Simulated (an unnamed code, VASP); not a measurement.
**One calculation of Cd2SnO3, two programs**

```
Cd Sn O
1.0
     2.45455   -5.35736    0.00000
     2.45455    5.35736    0.00000
     0.00000    0.00000    3.66261
Cd Sn O
2 1 3
Direct
  0.64872 0.35128 0.50000
  0.35128 0.64872 0.50000
  0.00000 0.00000 0.00000
  0.14600 0.85400 0.50000
  0.85400 0.14600 0.50000
  0.50000 0.50000 0.00000
```

Change from the starting cell: species swapped into the Li2CeO3 type (Cmmm, No. 65).

Alike in both runs: functional PBE; k mesh 4 × 4 × 4; occupations gaussian, width 0.1 eV; no spin polarisation.

The unnamed code relaxed the structure, and its values are those at the end. VASP's run is a single point on that final structure, the one shown.

```csv
,VASP,unnamed code
version,VASP 6.6.1,unnamed code
potentials or method,"VASP PAW PBE potentials, release 64 (Cd, Sn_d, O)","scalar-relativistic, plane waves, PAW"
plane-wave cutoff (eV),520,420
valence electrons in the cell,56,72
```

The unnamed code gave:

```
gap on the k mesh at the Fermi level (eV) : none
pressure (GPa)                            : 0.0
rms of the force components (eV/Å)        : 0.003
```

Task: What did VASP give for the same quantities?

Result: gap on the k mesh at the Fermi level (eV): none; pressure (GPa): 0.6; rms of the force components (eV/Å): 0.037.

A gap of «none» marks a metal or a gap that the smearing closes. VASP's potentials hold 56 valence electrons a cell and the unnamed code's 72, so a difference there can come from the potentials and not from the codes.

The k mesh is coarse, so the values compare programs but aren't converged.

How long it took:

- unnamed code: 31 s of wall time on 1 thread of an Intel Xeon at 2.7 GHz, started by `dft run input.yaml --threads 1 --pin off --max-ram 2560MiB --backend cpu --events-out ev --progress --plain --runs-dir out`.

Each time is that of a single run on a host shared with other jobs, which can slow it. The unnamed code's time covers its whole relaxation, of 6 steps. The unnamed code was a development build.
